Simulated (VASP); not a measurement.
# In2GaP3 (I-4m2) in VASP: further runs

In2GaP3 is run at these levels: PBE; tasks: single point.

Program: VASP 6.6.1. These are calculated values, not measurements. Logs are shortened: lines on timing, memory, paths and dates and some standing lists are left out, and cuts for length are marked.

### 1 The cell of the first run

Symmetry: I-4m2, No. 119, tetragonal system. Conventional cell: a = 4.059 Å, b = 4.059 Å, c = 17.367 Å, α = 90.00°, β = 90.00°, γ = 90.00°. Ga (site symmetry -4m2) has 4 P at 2.41 Å within 3.2 Å. P (site symmetry 2mm) has 2 Ga at 2.41 Å and 2 In at 2.54 Å within 3.2 Å. P (site symmetry -4m2) has 4 In at 2.54 Å within 3.3 Å. In (site symmetry 2mm) has 4 P at 2.54 Å within 3.3 Å.

### 2 Single point, PBE

The input, INCAR:

```
SYSTEM = In2GaP3
PREC = Accurate ; ENCUT = 520
EDIFF = 1E-6 ; ISMEAR = -1
SIGMA = 0.02 ; LREAL = .False.
LASPH = .True. ; NELM = 60
ALGO = Normal ; ISIF = 2
LWAVE = .False. ; LCHARG = .False.
GGA = PE ; NBANDS = 36
```

The input, KPOINTS:

```
regular mesh
0
Gamma
  8 8 8
  0 0 0
```

The input, POSCAR:

```
In2GaP3
1.0
   -2.0293728115      2.0293728115      8.6837419824
    2.0293728115     -2.0293728115      8.6837419824
    2.0293728115      2.0293728115     -8.6837419824
Ga P In
1 3 2
Direct
    0.0000000000      0.0000000000      0.0000000000
    0.4256658162      0.9256658162      0.5000000000
    0.7500000000      0.2500000000      0.5000000000
    0.0743341838      0.5743341838      0.5000000000
    0.3374881289      0.3374881289      0.0000000000
    0.6625118711      0.6625118711      0.0000000000
```

Potentials or basis: VASP PAW PBE potentials, release 64 (Ga_d, P, In_d).

The run is started by

```bash
$ cat potpaw_PBE.64/Ga_d/POTCAR potpaw_PBE.64/P/POTCAR potpaw_PBE.64/In_d/POTCAR > POTCAR
$ mpirun -np 1 vasp_std > vasp.out
```

OUTCAR:

```text
SYSTEM = In2GaP3
   PREC = Accurate
   ENCUT = 520
   EDIFF = 1E-6
   ISMEAR = -1
   LREAL = .False.
   LASPH = .True.
   NELM = 60
   ISIF = 2
   GGA = PE

 ion  position               nearest neighbor table
   1  0.000  0.000  0.000-   4 2.41   2 2.41   4 2.41   2 2.41
   2  0.426  0.926  0.500-   1 2.41   1 2.41   5 2.54   5 2.54
   3  0.750  0.250  0.500-   6 2.54   5 2.54   5 2.54   6 2.54
   4  0.074  0.574  0.500-   1 2.41   1 2.41   6 2.54   6 2.54
   5  0.337  0.337  0.000-   3 2.54   3 2.54   2 2.54   2 2.54
   6  0.663  0.663  0.000-   3 2.54   3 2.54   4 2.54   4 2.54

  LATTYP: Found a body centered tetragonal cell.
 ALAT       =     4.0587456230
 C/A-ratio  =     4.2790274577

  Lattice vectors:

 A1 = (  -2.0293728115,   2.0293728115,   8.6837419824)
 A2 = (   2.0293728115,  -2.0293728115,   8.6837419824)
 A3 = (   2.0293728115,   2.0293728115,  -8.6837419824)

Analysis of symmetry for initial positions (statically):
=====================================================================
 Subroutine PRICEL returns:
 Original cell was already a primitive cell.

 Routine SETGRP: Setting up the symmetry group for a
 body centered tetragonal supercell.

 Subroutine GETGRP returns: Found  8 space group operations
 (whereof  8 operations were pure point group operations)
 out of a pool of 16 trial point group operations.

The static configuration has the point symmetry D_2d.

Analysis of symmetry for dynamics (positions and initial velocities):
=====================================================================
 Subroutine PRICEL returns:
 Original cell was already a primitive cell.

 Routine SETGRP: Setting up the symmetry group for a
 body centered tetragonal supercell.

 Subroutine GETGRP returns: Found  8 space group operations
 (whereof  8 operations were pure point group operations)
 out of a pool of 16 trial point group operations.

The dynamic configuration has the point symmetry D_2d.

 Subroutine INISYM returns: Found  8 space group operations
 (whereof  8 operations are pure point group operations),
 and found     1 'primitive' translations

----------------------------------------------------------------------------------------

                                     Primitive cell

  volume of cell :     143.0509

  direct lattice vectors                    reciprocal lattice vectors
    -2.029372812  2.029372812  8.683741982     0.000000000  0.246381541  0.057578864
     2.029372812 -2.029372812  8.683741982     0.246381541  0.000000000  0.057578864
     2.029372812  2.029372812 -8.683741982     0.246381541  0.246381541  0.000000000

  length of vectors
     9.145713905  9.145713905  9.145713905     0.253020136  0.253020136  0.348436116

  position of ions in fractional coordinates (direct lattice)
     0.000000000  0.000000000  0.000000000
     0.425665816  0.925665816  0.500000000
     0.750000000  0.250000000  0.500000000
     0.074334184  0.574334184  0.500000000
     0.337488129  0.337488129  0.000000000
     0.662511871  0.662511871  0.000000000

  ion indices of the primitive-cell ions
   primitive index   ion index
                 1           1
                 2           2
                 3           3
                 4           4
                 5           5
                 6           6

----------------------------------------------------------------------------------------

 KPOINTS: regular mesh

Automatic generation of k-mesh.
 Grid dimensions read from file:
 generate k-points for:    8    8    8

 Generating k-lattice:

  Cartesian coordinates                     Fractional coordinates (reciprocal lattice)
     0.000000000  0.030797693  0.007197358     0.125000000  0.000000000 -0.000000000
     0.030797693  0.000000000  0.007197358     0.000000000  0.125000000 -0.000000000
     0.030797693  0.030797693  0.000000000     0.000000000  0.000000000  0.125000000

  Length of vectors
     0.031627517  0.031627517  0.043554515

  Shift w.r.t. Gamma in fractional coordinates (k-lattice)
     0.000000000  0.000000000  0.000000000

 Subroutine IBZKPT returns following result:
 ===========================================

 Found     59 irreducible k-points:

 Following reciprocal coordinates:
            Coordinates               Weight
  0.000000  0.000000  0.000000      1.000000
  0.125000  0.000000  0.000000      8.000000
  0.250000  0.000000  0.000000      8.000000
  0.375000  0.000000  0.000000      8.000000
  0.500000  0.000000  0.000000      4.000000
  0.125000  0.125000  0.000000      8.000000
[... 16 lines left out ...]
  0.250000  0.125000  0.125000     16.000000
  0.375000  0.125000  0.125000      8.000000
 [... further k-points ...]
   k-points           NKPTS =     59   k-points in BZ     NKDIM =     59   number of bands    NBANDS=     36
   number of dos      NEDOS =    301   number of ions     NIONS =      6
   total plane-waves  NPLWV = 343000
   dimension x,y,z NGX =    70 NGY =   70 NGZ =   70
   dimension x,y,z NGXF=   140 NGYF=  140 NGZF=  140
   ions per type =               1   3   2
   NGX,Y,Z   is equivalent  to a cutoff of  12.72, 12.72, 12.72 a.u.
   NGXF,Y,Z  is equivalent  to a cutoff of  25.45, 25.45, 25.45 a.u.
 SYSTEM =  In2GaP3
   PREC   = accura    normal or accurate (medium, high low for compatibility)
   ISTART =      0    job   : 0-new  1-cont  2-samecut
   ICHARG =      2    charge: 1-file 2-atom 10-const
   ISPIN  =      1    spin polarized calculation?
   LNONCOLLINEAR =      F non collinear calculations
   LSORBIT =      F    spin-orbit coupling
   LASPH  =      T    aspherical Exc in radial PAW
   ENCUT  =  520.0 eV  38.22 Ry    6.18 a.u.  17.00 17.00 17.00*2*pi/ulx,y,z
   NELM   =     60;   NELMIN=  2; NELMDL= -5     # of ELM steps
   EDIFF  = 0.1E-05   stopping-criterion for ELM
   LREAL  =      F    real-space projection
   EDIFFG = 0.1E-04   stopping-criterion for IOM
   NSW    =      0    number of steps for IOM
   IBRION =     -1    ionic relax: 0-MD 1-quasi-New 2-CG
   NFREE  =      0    steps in history (QN), initial steepest desc. (CG)
   ISIF   =      2    stress and relaxation
   ISYM   =      2    0-nonsym 1-usesym 2-fastsym
   POTIM  = 0.5000    time-step for ionic-motion
   TEBEG  =    0.0;   TEEND  =   0.0 temperature during run
   PSTRESS=    0.0 pullay stress
   NELECT =      54.0000    total number of electrons
   NUPDOWN=      -1.0000    fix difference up-down
   EMIN   =  10.00;   EMAX   =-10.00  energy-range for DOS
   EFERMI =   0.00;   METHOD = LEGACY
   ISMEAR =    -1;   SIGMA  =   0.02  broadening in eV -4-tet -1-fermi 0-gaus
   EFERMI_NEDOS =   21; number of points for ismear=-14 and -15
   IALGO  =     38    algorithm
   IMIX   =      4    mixing-type and parameters
     AMIX     =   0.40;   BMIX     =  1.00
     AMIX_MAG =   1.60;   BMIX_MAG =  1.00
  volume/ion in A,a.u.               =      23.84       160.89
  Fermi-wavevector in a.u.,A,eV,Ry     =   1.183157  2.235843 19.046274  1.399862
  Thomas-Fermi vector in A             =   2.319397
   LORBIT       =      0    0 simple, 1 ext, 2 COOP (PROOUT), +10 PAW based schemes
   GGA     = PE    functional components
   LHFCALC =     F    Hartree Fock is set to
   AEXX    =    0.0000 exact exchange contribution
   IVDW    =     0    specifies the selected vdW correction
   LEPSILON=     F    determine dielectric tensor
   LRPA    =     F    only Hartree local field effects (RPA)
 non-spin polarized calculation
  energy-cutoff  :      520.00
  volume of cell :      143.05
 maximum number of plane-waves:      3920
 NGX is ok and might be reduce to    70
   NGX = 33   NGY = 33   NGZ = 33

 number of electron      53.9999992 magnetization

 Free energy of the ion-electron system (eV)
  ---------------------------------------------------
  ext. energy  EPLUGINS =         0.00000000
  ---------------------------------------------------
  free energy    TOTEN  =       -25.78455922 eV

  energy without entropy =      -25.78455922  energy(sigma->0) =      -25.78455922

 E-fermi :   5.3330     XC(G=0):  -9.3913

 val. band max:        4.9454966328   @ k =   0.0000   0.0000   0.0000
 cond. band min:       5.7213454581   @ k =   0.0000   0.0000   0.0000
 fundamental gap:      0.7758488253
 Fermi energy:         5.3329521249

 k-point     1 :       0.0000    0.0000    0.0000
  band No.  band energies     occupation
      1      -9.7397      2.00000
      2      -9.6749      2.00000
      3      -9.6749      2.00000
      4      -9.6401      2.00000
      5      -9.5895      2.00000
      6      -9.4029      2.00000
[... 28 lines left out ...]
     35       8.9872      0.00000
     36      12.3142      0.00000

 k-point     2 :       0.1250    0.0000    0.0000
  band No.  band energies     occupation
      1      -9.7368      2.00000
      2      -9.6800      2.00000
      3      -9.6746      2.00000
      4      -9.6380      2.00000
      5      -9.5909      2.00000
      6      -9.3949      2.00000
[... 28 lines left out ...]
     35       9.3951      0.00000
     36      11.1522      0.00000

 k-point     3 :       0.2500    0.0000    0.0000
  band No.  band energies     occupation
      1      -9.7308      2.00000
      2      -9.6913      2.00000
      3      -9.6739      2.00000
      4      -9.6330      2.00000
      5      -9.5943      2.00000
      6      -9.3799      2.00000
[... 28 lines left out ...]
     35      10.0621      0.00000
     36      10.8316      0.00000
[... 742 lines left out ...]
 k-point    23 :       0.2500    0.1250    0.1250
  band No.  band energies     occupation
      1      -9.7274      2.00000
      2      -9.7141      2.00000
      3      -9.6604      2.00000
      4      -9.6256      2.00000
      5      -9.6032      2.00000
      6      -9.3933      2.00000
[... 28 lines left out ...]
     35      10.9996      0.00000
     36      11.3157      0.00000

 k-point    24 :       0.3750    0.1250    0.1250
  band No.  band energies     occupation
      1      -9.7288      2.00000
      2      -9.7167      2.00000
      3      -9.6580      2.00000
      4      -9.6237      2.00000
      5      -9.6047      2.00000
      6      -9.3995      2.00000
[... 28 lines left out ...]
     35      10.9937      0.00000
     36      11.4490      0.00000

 [... further k-points ...]

------------------------ aborting loop because EDIFF is reached ----------------------------------------

  FORCE on cell =-STRESS in cart. coord.  units (eV):
  Direction    XX          YY          ZZ          XY          YZ          ZX
  --------------------------------------------------------------------------------------
  -------------------------------------------------------------------------------------
  Total        1.6510160      1.6510160      1.6188756      0.0000000      0.0000000     -0.0000000
  in kB       18.4914640     18.4914640     18.1314893      0.0000000      0.0000000     -0.0000000
  external PRESSURE =      18.3714724 kB  Pullay stress =       0.0000000 kB

 VOLUME and BASIS-vectors are now :
 -----------------------------------------------------------------------------
  energy-cutoff  :      520.00
  volume of cell :      143.05
      direct lattice vectors                 reciprocal lattice vectors
    -2.029372812  2.029372812  8.683741982     0.000000000  0.246381541  0.057578864
     2.029372812 -2.029372812  8.683741982     0.246381541  0.000000000  0.057578864
     2.029372812  2.029372812 -8.683741982     0.246381541  0.246381541  0.000000000

 POSITION                                       TOTAL-FORCE (eV/Angst)
 -----------------------------------------------------------------------------------
      0.00000      0.00000      0.00000        -0.000000      0.000000      0.000000
      2.02937      0.00000      7.39274         0.000000     -0.000000     -0.012773
      0.00000      2.02937      4.34187        -0.000000      0.000000      0.000000
      2.02937      0.00000      1.29100         0.000000     -0.000000      0.012773
      0.00000      0.00000      5.86132        -0.000000      0.000000      0.001001
      0.00000      0.00000     11.50616        -0.000000      0.000000     -0.001001
 -----------------------------------------------------------------------------------
    total drift:                               -0.000001      0.000001     -0.000000

  FREE ENERGIE OF THE ION-ELECTRON SYSTEM (eV)
  ---------------------------------------------------
  free  energy   TOTEN  =       -25.7845592184 eV

  energy  without entropy=      -25.7845592184  energy(sigma->0) =      -25.78455922
```

It took 31 min on 1 thread of Intel Xeon 8259CL, shared host; peak memory 0.85 GiB.

What came out:

| Item | Value |
| --- | --- |
| Free energy | -25.7846 eV |
| Pressure | 1.8 GPa |
| Largest force | 0.013 eV/Å |
| Band gap on the k mesh | 0.78 eV |

Forces on the atoms (eV/Å):
```
Ga   0.000  0.000  0.000
P    0.000  0.000 -0.013
P    0.000  0.000  0.000
P    0.000  0.000  0.013
In   0.000  0.000  0.001
In   0.000  0.000 -0.001
```

Caveat: spin-orbit coupling is left out, which moves the levels of the heavy elements. A k mesh can miss the band edges.

[end of part 1 of 2]
